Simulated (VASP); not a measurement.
Input of a VASP 6.6.1 run:

File INCAR:

```
PREC = Accurate ; ENCUT = 600
EDIFF = 1E-6 ; ISMEAR = 0
SIGMA = 0.1 ; LREAL = F
LASPH = T ; NELM = 120
ALGO = Normal ; ISIF = 2
LWAVE = F ; LCHARG = T
GGA = PS ; LELF = T
LVHAR = T ; NBANDS = 11
GGA_COMPAT = F
```

Contents of KPOINTS:

```
regular mesh
0
Gamma
  6 6 6
```

Contents of POSCAR:

```
MgSe
1.0
    0.0000000000      2.9750000000      2.9750000000
    2.9750000000      0.0000000000      2.9750000000
    2.9750000000      2.9750000000      0.0000000000
Mg Se
1 1
Direct
    0.0000000000      0.0000000000      0.0000000000
    0.2500000000      0.2500000000      0.2500000000
```

Potentials or basis: VASP PAW PBE potentials, release 64 (Mg, Se).

The run is started by

```sh
$ cat potpaw_PBE.64/Mg/POTCAR potpaw_PBE.64/Se/POTCAR > POTCAR
$ mpirun -np 1 vasp_std > vasp.out
```

(1) Predict the pressure.

(2) Estimate the band gap on the k mesh.

## Answers

(1) -0.3 GPa.

(2) 2.49 eV, direct.

Caveat: the PAW data sets were made with another functional, which shifts forces and pressure a little.

Timing: the PBEsol single point behind this (2 atoms in its input) took 27 s on one MPI rank of Intel Xeon 8259CL. The host was shared with other jobs.
